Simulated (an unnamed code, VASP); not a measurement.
One calculation of WS2, two programs

```
CELL_PARAMETERS angstrom
3.15955 0.00000 0.00000
-1.57977 2.73625 0.00000
0.00000 0.00000 23.80426
ATOMIC_POSITIONS crystal
S 0.33333 0.66667 0.18904
S 0.33333 0.66667 0.32146
S 0.50000 0.33333 0.48278
S 0.50000 0.33333 0.61519
W 0.66667 0.33333 0.25525
W 0.83333 0.00000 0.54899
```

Alike in both runs: task single point; functional PBE; dispersion D3(BJ); k mesh 9 × 9 × 1; occupations gaussian, width 0.05 eV; no spin polarisation.

|  | VASP | unnamed code |
| --- | --- | --- |
| version | VASP 6.6.1 | unnamed code |
| potentials or method | VASP PAW PBE potentials, release 64 (S, W_sv) | scalar-relativistic, plane waves, PAW |
| plane-wave cutoff (eV) | 520 | 420 |
| valence electrons in the cell | 52 | 52 |

```tsv
	VASP	unnamed code	unnamed code less VASP
gap on the k mesh at the Fermi level (eV)	1.86	1.85	-0.013
least direct gap on the mesh (eV)	1.92	1.91	-0.003
rms of the force components (eV/Å)	0.028	0.027	-0.0006
```

Spin-orbit coupling is off throughout.

Cost of the runs:

|  | VASP | unnamed code |
| --- | --- | --- |
| wall time | not given | 18 s |
| run on | 1 core | 1 thread |
| processor | Intel Xeon 6975P-C (Granite Rapids) | Intel Xeon 6975P-C (Granite Rapids) |
| launch command | `mpirun -np 1 vasp_std > vasp.out` | `dft run input.yaml --threads 1 --pin off --max-ram 3072MiB --backend cpu --events-out ev --progress --plain --runs-dir out` |

Each run was timed once on a host shared with other jobs, which can slow it. A run may also have computed things that aren't shown. The unnamed code was a development build.
